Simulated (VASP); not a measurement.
# WSe2 in VASP: single point with PBEsol+D3(BJ)

Aim: the single point of WSe2 with PBEsol+D3(BJ).

Everything below comes from runs of VASP 6.6.1. Logs are shortened: lines on timing, memory, paths and dates and some standing lists are left out, and cuts for length are marked.

## 1. The cell of the first run

The cell holds a sheet with vacuum, 3 atoms: a = 3.240 Å, b = 3.240 Å, c = 30.520 Å, α = 90.00°, β = 90.00°, γ = 120.00°.

## 2. Single point, PBEsol+D3(BJ)

INCAR reads:

```
SYSTEM = WSe2
PREC = Accurate
ENCUT = 400
EDIFF = 1E-6
ISMEAR = 0
SIGMA = 0.03
LREAL = .False.
LASPH = .True.
NELM = 120
ALGO = Normal
ISIF = 2
LWAVE = .False.
LCHARG = .False.
LDIPOL = .True.
IDIPOL = 3
DIPOL = 0.5 0.5 0.284
GGA = PS
IVDW = 12
NBANDS = 20
GGA_COMPAT = .False.
NELMDL = -8
```

KPOINTS reads:

```
Automatic mesh
0
Gamma
  12 12 1
  0 0 0
```

POSCAR reads:

```
WSe2
1.0
    3.2404361643      0.0000000000      0.0000000000
   -1.6202180822      2.8063000376      0.0000000000
    0.0000000000      0.0000000000     30.5199999966
Se W
2 1
Direct
    0.6666666667      0.3333333333      0.2293367474
    0.6666666667      0.3333333333      0.3394705921
    0.3333333333      0.6666666667      0.2844036698
```

Potentials or basis: VASP PAW PBE potentials, release 64 (Se, W_sv).

Run with:

```sh
$ cat potpaw_PBE.64/Se/POTCAR potpaw_PBE.64/W_sv/POTCAR > POTCAR
$ mpirun -np 1 vasp_std > vasp.out
```

OUTCAR:

```text
SYSTEM = WSe2
   PREC = Accurate
   ENCUT = 400
   EDIFF = 1E-6
   ISMEAR = 0
   LREAL = .False.
   LASPH = .True.
   NELM = 120
   ISIF = 2
   GGA = PS
   IVDW = 12
   NELMDL = -8
 IVDW          = 12

 ion  position               nearest neighbor table
   1  0.667  0.333  0.229-   3 2.51   3 2.51   3 2.51
   2  0.667  0.333  0.339-   3 2.51   3 2.51   3 2.51
   3  0.333  0.667  0.284-   2 2.51   2 2.51   2 2.51   1 2.51   1 2.51   1 2.51

  LATTYP: Found a hexagonal cell.
 ALAT       =     3.2404361643
 C/A-ratio  =     9.4184851820

  Lattice vectors:

 A1 = (   3.2404361643,   0.0000000000,   0.0000000000)
 A2 = (  -1.6202180822,   2.8063000376,   0.0000000000)
 A3 = (   0.0000000000,   0.0000000000,  30.5199999966)

Analysis of symmetry for initial positions (statically):
=====================================================================
 Subroutine PRICEL returns:
 Original cell was already a primitive cell.

 Routine SETGRP: Setting up the symmetry group for a
 hexagonal supercell.

 Subroutine GETGRP returns: Found 12 space group operations
 (whereof  6 operations were pure point group operations)
 out of a pool of 24 trial point group operations.

The static configuration has the point symmetry C_3v.
 The point group associated with its full space group is D_3h.

Analysis of symmetry for dynamics (positions and initial velocities):
=====================================================================
 Subroutine PRICEL returns:
 Original cell was already a primitive cell.

 Routine SETGRP: Setting up the symmetry group for a
 hexagonal supercell.

 Subroutine GETGRP returns: Found 12 space group operations
 (whereof  6 operations were pure point group operations)
 out of a pool of 24 trial point group operations.

The dynamic configuration has the point symmetry C_3v.
 The point group associated with its full space group is D_3h.

 Subroutine INISYM returns: Found 12 space group operations
 (whereof  6 operations are pure point group operations),
 and found     1 'primitive' translations

----------------------------------------------------------------------------------------

                                     Primitive cell

  volume of cell :     277.5378

  direct lattice vectors                    reciprocal lattice vectors
     3.240436164  0.000000000  0.000000000     0.308600432  0.178170542  0.000000000
    -1.620218082  2.806300038  0.000000000     0.000000000  0.356341085  0.000000000
     0.000000000  0.000000000 30.519999997     0.000000000  0.000000000  0.032765400

  length of vectors
     3.240436164  3.240436164 30.519999997     0.356341085  0.356341085  0.032765400

  position of ions in fractional coordinates (direct lattice)
     0.666666667  0.333333333  0.229336747
     0.666666667  0.333333333  0.339470592
     0.333333333  0.666666667  0.284403670

  ion indices of the primitive-cell ions
   primitive index   ion index
                 1           1
                 2           2
                 3           3

----------------------------------------------------------------------------------------

 KPOINTS: Automatic mesh

Automatic generation of k-mesh.
 Grid dimensions read from file:
 generate k-points for:   12   12    1

 Generating k-lattice:

  Cartesian coordinates                     Fractional coordinates (reciprocal lattice)
     0.025716703  0.014847545  0.000000000     0.083333333 -0.000000000  0.000000000
     0.000000000  0.029695090  0.000000000     0.000000000  0.083333333  0.000000000
     0.000000000  0.000000000  0.032765400     0.000000000  0.000000000  1.000000000

  Length of vectors
     0.029695090  0.029695090  0.032765400

  Shift w.r.t. Gamma in fractional coordinates (k-lattice)
     0.000000000  0.000000000  0.000000000

 Subroutine IBZKPT returns following result:
 ===========================================

 Found     19 irreducible k-points:

 Following reciprocal coordinates:
            Coordinates               Weight
  0.000000  0.000000  0.000000      1.000000
  0.083333  0.000000  0.000000      6.000000
  0.166667  0.000000  0.000000      6.000000
  0.250000  0.000000  0.000000      6.000000
  0.333333  0.000000  0.000000      6.000000
  0.416667  0.000000  0.000000      6.000000
[... 11 lines left out ...]
  0.333333  0.250000  0.000000     12.000000
  0.333333  0.333333  0.000000      2.000000
   k-points           NKPTS =     19   k-points in BZ     NKDIM =     19   number of bands    NBANDS=     20
   number of dos      NEDOS =    301   number of ions     NIONS =      3
   total plane-waves  NPLWV = 115200
   dimension x,y,z NGX =    24 NGY =   24 NGZ =  200
   dimension x,y,z NGXF=    48 NGYF=   48 NGZF=  400
   ions per type =               2   1
   NGX,Y,Z   is equivalent  to a cutoff of  12.31, 12.31, 10.89 a.u.
   NGXF,Y,Z  is equivalent  to a cutoff of  24.63, 24.63, 21.79 a.u.
 SYSTEM =  WSe2
   PREC   = accura    normal or accurate (medium, high low for compatibility)
   ISTART =      0    job   : 0-new  1-cont  2-samecut
   ICHARG =      2    charge: 1-file 2-atom 10-const
   ISPIN  =      1    spin polarized calculation?
   LNONCOLLINEAR =      F non collinear calculations
   LSORBIT =      F    spin-orbit coupling
   LASPH  =      T    aspherical Exc in radial PAW
   ENCUT  =  400.0 eV  29.40 Ry    5.42 a.u.   5.28  5.28 49.77*2*pi/ulx,y,z
   NELM   =    120;   NELMIN=  2; NELMDL= -8     # of ELM steps
   EDIFF  = 0.1E-05   stopping-criterion for ELM
   LREAL  =      F    real-space projection
   EDIFFG = 0.1E-04   stopping-criterion for IOM
   NSW    =      0    number of steps for IOM
   IBRION =     -1    ionic relax: 0-MD 1-quasi-New 2-CG
   NFREE  =      0    steps in history (QN), initial steepest desc. (CG)
   ISIF   =      2    stress and relaxation
   ISYM   =      2    0-nonsym 1-usesym 2-fastsym
   POTIM  = 0.5000    time-step for ionic-motion
   TEBEG  =    0.0;   TEEND  =   0.0 temperature during run
   PSTRESS=    0.0 pullay stress
   NELECT =      26.0000    total number of electrons
   NUPDOWN=      -1.0000    fix difference up-down
   EMIN   =  10.00;   EMAX   =-10.00  energy-range for DOS
   EFERMI =   0.00;   METHOD = LEGACY
   ISMEAR =     0;   SIGMA  =   0.03  broadening in eV -4-tet -1-fermi 0-gaus
   EFERMI_NEDOS =   21; number of points for ismear=-14 and -15
   IALGO  =     38    algorithm
   IMIX   =      4    mixing-type and parameters
     AMIX     =   0.40;   BMIX     =  1.00
     AMIX_MAG =   1.60;   BMIX_MAG =  1.00
  volume/ion in A,a.u.               =      92.51       624.31
  Fermi-wavevector in a.u.,A,eV,Ry     =   0.743519  1.405047  7.521574  0.552820
  Thomas-Fermi vector in A             =   1.838653
   LORBIT       =      0    0 simple, 1 ext, 2 COOP (PROOUT), +10 PAW based schemes
   GGA     = PS    functional components
   LHFCALC =     F    Hartree Fock is set to
   AEXX    =    0.0000 exact exchange contribution
   IVDW    =    12    specifies the selected vdW correction
   LEPSILON=     F    determine dielectric tensor
   LRPA    =     F    only Hartree local field effects (RPA)
 non-spin polarized calculation
 Gauss-broadening in eV      SIGMA  =   0.03
  energy-cutoff  :      400.00
  volume of cell :      277.54
 maximum number of plane-waves:      5075
 NGX is ok and might be reduce to    24

 dipolmoment           0.000000      0.000000     -0.000017 electrons x Angstroem

 number of electron      26.0000003 magnetization

 dipolmoment           0.000000      0.000000      0.000003 electrons x Angstroem

 Free energy of the ion-electron system (eV)
  ---------------------------------------------------
  ext. energy  EPLUGINS =         0.00000000
  ---------------------------------------------------
  free energy    TOTEN  =       -23.22463677 eV

  energy without entropy =      -23.22463677  energy(sigma->0) =      -23.22463677

 E-fermi :  -2.5107     XC(G=0):  -2.6920

 val. band max:       -2.7152759940   @ k =   0.3333   0.3333   0.0000
 cond. band min:      -1.0654880187   @ k =   0.1667   0.1667   0.0000
 fundamental gap:      1.6497879753
 Fermi energy:        -2.5107309441

 k-point     1 :       0.0000    0.0000    0.0000
  band No.  band energies     occupation
      1     -76.6227      2.00000
      2     -40.9117      2.00000
      3     -40.7296      2.00000
      4     -40.7296      2.00000
      5     -17.7165      2.00000
      6     -16.4163      2.00000
[... 12 lines left out ...]
     19       2.0777      0.00000
     20       2.4224      0.00000

 k-point     2 :       0.0833    0.0000    0.0000
  band No.  band energies     occupation
      1     -76.6219      2.00000
      2     -40.9081      2.00000
      3     -40.7485      2.00000
      4     -40.7340      2.00000
      5     -17.6041      2.00000
      6     -16.3590      2.00000
[... 12 lines left out ...]
     19       2.2207      0.00000
     20       2.5812      0.00000

 k-point     3 :       0.1667    0.0000    0.0000
  band No.  band energies     occupation
      1     -76.6195      2.00000
      2     -40.8982      2.00000
      3     -40.7997      2.00000
      4     -40.7460      2.00000
      5     -17.2811      2.00000
      6     -16.1947      2.00000
[... 12 lines left out ...]
     19       2.6260      0.00000
     20       2.9893      0.00000

 k-point     4 :       0.2500    0.0000    0.0000
  band No.  band energies     occupation
      1     -76.6162      2.00000
      2     -40.8846      2.00000
      3     -40.8688      2.00000
      4     -40.7623      2.00000
      5     -16.7928      2.00000
      6     -15.9486      2.00000
[... 12 lines left out ...]
     19       3.2560      0.00000
     20       3.6347      0.00000

 k-point     5 :       0.3333    0.0000    0.0000
  band No.  band energies     occupation
      1     -76.6130      2.00000
      2     -40.9372      2.00000
      3     -40.8711      2.00000
      4     -40.7785      2.00000
      5     -16.2256      2.00000
      6     -15.6703      2.00000
[... 12 lines left out ...]
     19       3.9714      0.00000
     20       4.0210      0.00000

 k-point     6 :       0.4167    0.0000    0.0000
  band No.  band energies     occupation
      1     -76.6106      2.00000
      2     -40.9867      2.00000
      3     -40.8611      2.00000
      4     -40.7904      2.00000
      5     -15.7316      2.00000
      6     -15.4394      2.00000
[... 12 lines left out ...]
     19       4.2266      0.00000
     20       4.2794      0.00000

 k-point     7 :       0.5000    0.0000    0.0000
  band No.  band energies     occupation
      1     -76.6097      2.00000
      2     -41.0047      2.00000
      3     -40.8574      2.00000
      4     -40.7947      2.00000
      5     -15.5254      2.00000
      6     -15.3475      2.00000
[... 12 lines left out ...]
     19       4.3709      0.00000
     20       4.4650      0.00000
[... 162 lines left out ...]
 k-point    15 :       0.3333    0.1667    0.0000
  band No.  band energies     occupation
      1     -76.6097      2.00000
      2     -40.9703      2.00000
      3     -40.8575      2.00000
      4     -40.8302      2.00000
      5     -15.5611      2.00000
      6     -15.3418      2.00000
[... 12 lines left out ...]
     19       4.9272      0.00000
     20       5.1693      0.00000

 k-point    16 :       0.4167    0.1667    0.0000
  band No.  band energies     occupation
      1     -76.6089      2.00000
      2     -40.9822      2.00000
      3     -40.8543      2.00000
      4     -40.8377      2.00000
      5     -15.3796      2.00000
      6     -15.2570      2.00000
[... 12 lines left out ...]
     19       5.3743      0.00000
     20       5.6681      0.00000

 k-point    17 :       0.2500    0.2500    0.0000
  band No.  band energies     occupation
      1     -76.6097      2.00000
      2     -40.9540      2.00000
      3     -40.8575      2.00000
      4     -40.8468      2.00000
      5     -15.5727      2.00000
      6     -15.3398      2.00000
[... 12 lines left out ...]
     19       4.7935      0.00000
     20       5.1847      0.00000

 k-point    18 :       0.3333    0.2500    0.0000
  band No.  band energies     occupation
      1     -76.6085      2.00000
      2     -40.9573      2.00000
      3     -40.8745      2.00000
      4     -40.8525      2.00000
      5     -15.2950      2.00000
      6     -15.2024      2.00000
[... 12 lines left out ...]
     19       4.5143      0.00000
     20       5.7747      0.00000

 k-point    19 :       0.3333    0.3333    0.0000
  band No.  band energies     occupation
      1     -76.6081      2.00000
      2     -40.9355      2.00000
      3     -40.9078      2.00000
      4     -40.8507      2.00000
      5     -15.1947      2.00000
      6     -15.1480      2.00000
[... 12 lines left out ...]
     19       3.9111      0.00000
     20       6.0070      0.00000

------------------------ aborting loop because EDIFF is reached ----------------------------------------

 vacuum level on the upper side and lower side of the slab       (xc-potential included)        -0.009        -0.009

 Edisp (eV)   -0.87573

 E8    (eV) :    -0.6110

  FORCE on cell =-STRESS in cart. coord.  units (eV):
  Direction    XX          YY          ZZ          XY          YZ          ZX
  --------------------------------------------------------------------------------------
  -------------------------------------------------------------------------------------
  Total       0.13026     0.13026     0.19111    -0.00000     0.00000     0.00000
  in kB       0.75198     0.75198     1.10322    -0.00000     0.00000     0.00000
  external pressure =        0.87 kB  Pullay stress =        0.00 kB

 VOLUME and BASIS-vectors are now :
 -----------------------------------------------------------------------------
  energy-cutoff  :      400.00
  volume of cell :      277.54
      direct lattice vectors                 reciprocal lattice vectors
     3.240436164  0.000000000  0.000000000     0.308600432  0.178170542  0.000000000
    -1.620218082  2.806300038  0.000000000     0.000000000  0.356341085  0.000000000
     0.000000000  0.000000000 30.519999997     0.000000000  0.000000000  0.032765400

 POSITION                                       TOTAL-FORCE (eV/Angst)
 -----------------------------------------------------------------------------------
      1.62022      0.93543      6.99936        -0.000000      0.000000     -0.065518
      1.62022      0.93543     10.36064        -0.000000      0.000000      0.065518
     -0.00000      1.87087      8.68000         0.000000     -0.000000      0.000000
 -----------------------------------------------------------------------------------
    total drift:                                0.000000     -0.000000      0.000180

  FREE ENERGIE OF THE ION-ELECTRON SYSTEM (eV)
  ---------------------------------------------------
  free  energy   TOTEN  =       -24.1003708366 eV

  energy  without entropy=      -24.1003708366  energy(sigma->0) =      -24.10037084

 vacuum level on the upper side and lower side of the slab         2.384         2.384
```

Wall time 2.2 min (1 thread of Intel Xeon 8481C, shared host); peak memory 0.36 GiB.

Results:

* Free energy: -24.1004 eV
* Largest force: 0.066 eV/Å
* Band gap on the k mesh: 1.65 eV (least direct gap 1.81 eV)
* Dispersion energy per atom: -0.292 eV

Forces in eV/Å, atoms in the order of the input:
```
Se   0.000  0.000 -0.066
Se   0.000  0.000  0.066
W    0.000  0.000  0.000
```

Caveat: the PAW data sets were made with another functional, which shifts forces and pressure a little; spin-orbit coupling is left out, which moves the levels of the heavy elements.
